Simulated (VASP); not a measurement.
A run of VASP 6.6.1 is set up as follows.

File INCAR:

```
ALGO = Normal ; DIPOL = 0.5 0.5 0.500
EDIFF = 1E-6 ; ENCUT = 520
GGA = CA ; GGA_COMPAT = False
IDIPOL = 3 ; ISIF = 2
ISMEAR = 0 ; LASPH = True
LCHARG = False ; LDIPOL = True
LREAL = False ; LWAVE = False
NBANDS = 72 ; NELM = 120
NELMDL = -8 ; PREC = Accurate
SIGMA = 0.03
```

The input KPOINTS:

```
k-points
0
Gamma
  4 7 1
```

File POSCAR:

```
C5Cl
1.0
    4.9942201548      0.0000000000      0.0000000000
    0.0000000000      2.4971100278      0.0000000000
    0.0000000000      0.0000000000     25.1635555826
C Cl
20 4
Direct
   -0.0841515865      0.0000000000      0.3448579181
    0.5841515865      1.0000000000      0.3448579181
    0.5144354713      0.5000000000      0.3766821224
   -0.0144354713      0.5000000000      0.3766821224
    0.2500000000      0.5000000000      0.4090216014
    0.7500000000      0.5000000000      0.4153495524
    0.7500000000      1.0000000000      0.4489824778
    0.2500000000      1.0000000000      0.4456034002
    0.4997832326      0.0000000000      0.4824567186
    0.0002167674      0.0000000000      0.4824567186
   -0.0002166818      0.5000000000      0.5175432267
    0.5002166818      0.5000000000      0.5175432267
    0.7500000000      0.5000000000      0.5543967478
    0.2500000000      0.5000000000      0.5510172251
    0.2500000000      0.0000000000      0.5846500579
    0.7500000000      0.0000000000      0.5909786250
    0.0144370600      0.0000000000      0.6233179121
    0.4855629400      0.0000000000      0.6233179121
    0.4158429569      0.5000000000      0.6551419150
    0.0841570431      0.5000000000      0.6551419150
    0.4998986798      0.5000000000      0.7201342487
    0.0001013202      0.5000000000      0.7201342487
   -0.0000986771      0.0000000000      0.2798660947
    0.5000986771      1.0000000000      0.2798660947
```

Potentials or basis: VASP PAW LDA potentials, release 64 (C, Cl).

Launch:

```console
$ cat potpaw_LDA.64/C/POTCAR potpaw_LDA.64/Cl/POTCAR > POTCAR
$ mpirun -np 1 vasp_std > vasp.out
```

(1) Estimate the band gap on the k mesh.

(2) Estimate the largest force.

Results:

(1) 0.28 eV.

(2) 0.188 eV/Å.

Run time: the LDA single point behind this (24 atoms in its input) took 8.5 min (wall time) on one MPI rank of Intel Xeon Platinum 8259CL (Skylake/Cascade Lake). The host was shared, so the time is rough.
